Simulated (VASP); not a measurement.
Input of a VASP 6.6.1 run:

Contents of INCAR:

```
  ALGO = Normal
  EDIFF = 1E-7
  EDIFFG = -0.001
  ENCUT = 600
  GGA = PE
  IBRION = 2
  ISIF = 3
  ISMEAR = -1
  IVDW = 12
  LASPH = True
  LCHARG = False
  LREAL = False
  LWAVE = False
  NELM = 80
  NSW = 80
  PREC = Accurate
  PSTRESS = 80.0
  SIGMA = 0.15
```

The input KPOINTS:

```
k-points
0
Gamma
  12 12 8
```

POSCAR

```
SnSe2
1.0
    3.8097872055      0.0000000000      0.0000000000
   -1.9048936027      3.2993725029      0.0000000000
    0.0000000000      0.0000000000      5.6370218781
Sn Se
1 2
Direct
    0.0000000000      0.0000000000      0.0000000000
    0.3333333333      0.6666666667      0.2824515702
    0.6666666667      0.3333333333      0.7175484298
```

Potentials or basis: VASP PAW PBE potentials, release 64 (Sn_d, Se).

Command:

```bash
$ cat potpaw_PBE.64/Sn_d/POTCAR potpaw_PBE.64/Se/POTCAR > POTCAR
$ mpirun -np 1 vasp_std > vasp.out
```

Q: Estimate the space group after relaxing (to 0.1 Å).

A: P-3m1 (No. 164).

Q: Predict the band gap on the k mesh.

A: Zero (bands 13 and 14 overlap by 0.70 eV).

Q: Predict the relaxed cell.

A: a = 3.761 Å, b = 3.761 Å, c = 5.374 Å, α = 90.00°, β = 90.00°, γ = 120.00°.

Step by step:
```
step  energy change (eV)  largest force (eV/Å)  pressure (GPa)  volume (Å³)
   1              0.0000                0.0160            3.09        70.86
   2              0.3670                0.8662           14.42        63.69
   3              0.1208                0.3925            7.97        67.27
   4              0.1299                0.2536            7.96        66.87
   5              0.1559                0.0382            8.02        66.20
   6              0.1564                0.0329            8.02        66.11
   7              0.1645                0.0209            8.08        65.86
   8              0.1660                0.0194            8.11        65.82
   9              0.1665                0.0190            8.11        65.82
  10              0.1539                0.0254            7.63        66.07
  11              0.1632                0.0078            7.98        65.88
  12              0.1631                0.0074            7.99        65.88
  13              0.1584                0.0091            7.80        65.98
  14              0.1628                0.0064            7.97        65.89
  15              0.1630                0.0068            7.98        65.89
  16              0.1644                0.0004            7.99        65.86
  17              0.1646                0.0006            8.00        65.85
```

Caveat: the cell is relaxed towards a set pressure, so the run minimises the enthalpy, not the energy; semilocal functionals underestimate gaps, and a narrow one can read as zero; spin-orbit coupling is left out, which moves the levels of the heavy elements.

Time and hardware: the PBE+D3(BJ) cell relaxation behind this (3 atoms in its input) took 13 min of wall time on one MPI rank of Intel Xeon 6975P-C (Granite Rapids). The host was shared, so the time is rough.
